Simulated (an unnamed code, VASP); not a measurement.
# Cu3O2: VASP beside the unnamed code

```
CELL_PARAMETERS angstrom
-2.01365 2.01365 3.30140
2.01365 -2.01365 3.30140
2.01365 2.01365 -3.30140
ATOMIC_POSITIONS crystal
Cu 0.25000 0.75000 0.50000
Cu 0.75000 0.25000 0.50000
Cu 0.00000 0.00000 0.00000
O 0.00000 0.50000 0.50000
O 0.50000 0.00000 0.50000
```

Alike in both runs: task single point; functional LDA; k mesh 14 × 14 × 14; occupations gaussian, width 0.15 eV; no spin polarisation.

|  | VASP | unnamed code |
| --- | --- | --- |
| version | VASP 6.6.1 | unnamed code |
| potentials or method | VASP PAW LDA potentials, release 64 (Cu_sv_GW, O) | scalar-relativistic, plane waves, PAW |
| plane-wave cutoff (eV) | 820 | 520 |
| valence electrons in the cell | 69 | 69 |

The unnamed code gave:

```
gap on the k mesh at the Fermi level (eV)                     : none
pressure (GPa)                                                : 23.2
traceless stress, the component that is largest in VASP (GPa) : 43.31
```

**Question.** What did VASP give for the same quantities?

**Answer.** gap on the k mesh at the Fermi level (eV): none; pressure (GPa): 24.0; traceless stress, the component that is largest in VASP (GPa): 46.24.

The unnamed code warns that its potentials were made for another functional, while VASP's fit it. LDA's correlation is that of Perdew and Zunger in VASP and of Perdew and Wang (1992) in the unnamed code. A gap of «none» marks a metal or a gap that the smearing closes.

How long it took:

- unnamed code: 25 s of wall time on 4 threads of an Arm Neoverse N1, started by `dft run input.yaml --threads 4 --pin off --max-ram 8192MiB --backend cpu --events-out ev --progress --plain --runs-dir out`.

Each run was timed once on a shared host, so it is rough. A time includes anything else that the run computed. The unnamed code was a development build.
